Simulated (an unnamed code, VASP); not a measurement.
One calculation of TiC, two programs

INCAR

```
PREC = Accurate
ENCUT = 520
EDIFF = 1E-6
ISMEAR = 0
SIGMA = 0.15
LREAL = F
LASPH = T
NELM = 80
ALGO = Fast
ISIF = 2
LWAVE = F
LCHARG = F
GGA = PS
NBANDS = 24
```

File KPOINTS:

```
regular mesh
0
Gamma
  20 20 14
```

File POSCAR:

```
TiC
1.0
    0.0000000000     -2.1466854843     -2.1466854843
    0.0000000000      2.1466854843     -2.1466854843
    4.2933709686      0.0000000000      0.0000000000
Ti C
2 2
Direct
    0.5017867251      0.4982132749      0.5000000000
   -0.0017867251      0.0017867251      0.0000000000
    0.5291146516      0.4708853484      0.0000000000
   -0.0291146516      0.0291146516      0.5000000000
```

Input for the unnamed code:

```yaml
crystal:
  lattice:
    - [0.0, -2.1466854843, -2.1466854843]
    - [0.0, 2.1466854843, -2.1466854843]
    - [4.2933709686, 0.0, 0.0]
  atoms:
    - { symbol: Ti, position: [0.5017867251, 0.4982132749, 0.5] }
    - { symbol: Ti, position: [-0.0017867251, 0.0017867251, 0.0] }
    - { symbol: C, position: [0.5291146516, 0.4708853484, 0.0] }
    - { symbol: C, position: [-0.0291146516, 0.0291146516, 0.5] }
basis:
  ecutwfc: 420
kpoints:
  mp_grid: { grid: [20, 20, 14] }
hamiltonian:
  xc: pbesol
scf:
  occupations: { method: gaussian, width: 0.15 }
output:
  forces: true
  stress: true
  eigenvalues: true
  write_density: true
  write_potential: true
  elf: true
  volumetric_format: npy
```

Change from the starting cell: mode 7 (538.5 1/cm) frozen in, largest displacement +0.125 Å.

Alike in both runs: task single point; functional PBEsol; k mesh 20 × 20 × 14; occupations gaussian, width 0.15 eV; no spin polarisation.

|  | VASP | unnamed code |
| --- | --- | --- |
| version | VASP 6.6.1 | unnamed code |
| potentials or method | VASP PAW PBE potentials, release 64 (Ti_sv, C) | scalar-relativistic, plane waves, PAW |
| plane-wave cutoff (eV) | 520 | 420 |
| valence electrons in the cell | 32 | 32 |

|  | VASP | unnamed code | unnamed code less VASP |
| --- | --- | --- | --- |
| gap on the k mesh at the Fermi level (eV) | none | none | - |
| pressure (GPa) | 2.5 | 2.2 | -0.30 |
| traceless stress, the component that is largest in VASP (GPa) | 3.99 | 3.96 | -0.028 |
| rms of the force components (eV/Å) | 0.724 | 0.722 | -0.0023 |

VASP's potentials were made for PBE, not for PBEsol. Atom by atom the forces differ by 0.004 eV/Å (rms over components). A gap of «none» marks a metal or a gap that the smearing closes.

How long it took:

|  | unnamed code | VASP |
| --- | --- | --- |
| wall time | 24 s | not given |
| run on | 2 threads | 1 core |
| processor | Arm Neoverse V2 | virtual AMD Turin |
| launch command | `dft run input.yaml --threads 2 --pin off --max-ram 5120MiB --backend cpu --events-out ev --progress --plain --runs-dir out` | `mpirun -np 1 vasp_std > vasp.out` |

Each time is that of a single run on a host shared with other jobs, which can slow it. A run may also have computed things that aren't shown. The unnamed code was a development build.
